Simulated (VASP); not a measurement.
## SnO2: single point with PBE

SnO2:

```
Sn O
1.0
     4.76057    0.00000    0.00000
     0.00000    4.76057    0.00000
     0.00000    0.00000    3.20008
Sn O
2 4
Direct
  0.00000 0.00000 0.00000
  0.50000 0.50000 0.50000
  0.30588 0.30588 0.00000
  0.19412 0.80588 0.50000
  0.80588 0.19412 0.50000
  0.69412 0.69412 0.00000
```

| Item | Value |
| --- | --- |
| Program | VASP 6.6.1 |
| Task | single point |
| Functional | PBE |
| Potentials or basis | VASP PAW PBE potentials, release 64 (Sn_d, O) |
| Cutoff | 600 eV |
| k mesh | 4 × 4 × 6 |
| Occupations | gaussian, width 0.01 eV |
| Spin | no spin polarisation |

```yaml
Pressure: 8.2 GPa
Largest_force: 0.046 eV/Å
Band_gap_on_the_k_mesh: 1.09 eV
```

Forces on the atoms (eV/Å):
```
Sn   0.000  0.000  0.000
Sn   0.000  0.000  0.000
O   -0.032 -0.032  0.000
O    0.032 -0.032  0.000
O   -0.032  0.032  0.000
O    0.032  0.032  0.000
```

Stress tensor (GPa, compression positive):
```
7.51 0.00 0.00
0.00 7.51 0.00
0.00 0.00 9.47
```

Levels at points of the mesh, in eV from the valence-band top:
```tsv
k point	band 24	band 25	band 26	band 27	band 28	band 29
(0.00, 0.00, 0.00)	-0.77	-0.77	0.00	1.09	6.07	6.26
(0.50, 0.00, 0.00)	-1.20	-0.63	-0.63	4.29	4.29	7.03
(0.50, 0.50, 0.00)	-1.32	-0.89	-0.89	4.71	4.71	7.44
(0.00, 0.00, 0.50)	-1.63	-1.24	-1.24	6.03	6.03	9.65
(0.50, 0.00, 0.50)	-1.08	-0.72	-0.72	6.30	6.30	7.94
(0.50, 0.50, 0.50)	-0.95	-0.82	-0.82	4.71	4.71	8.85
```

Run time: 50 s on 1 thread of Intel Xeon 8259CL (shared host), peak memory 0.23 GiB.

Caveat: the cell stands under pressure; the structure was generated, so it needn't be the stable form of SnO2; spin-orbit coupling is left out, which moves the levels of the heavy elements.
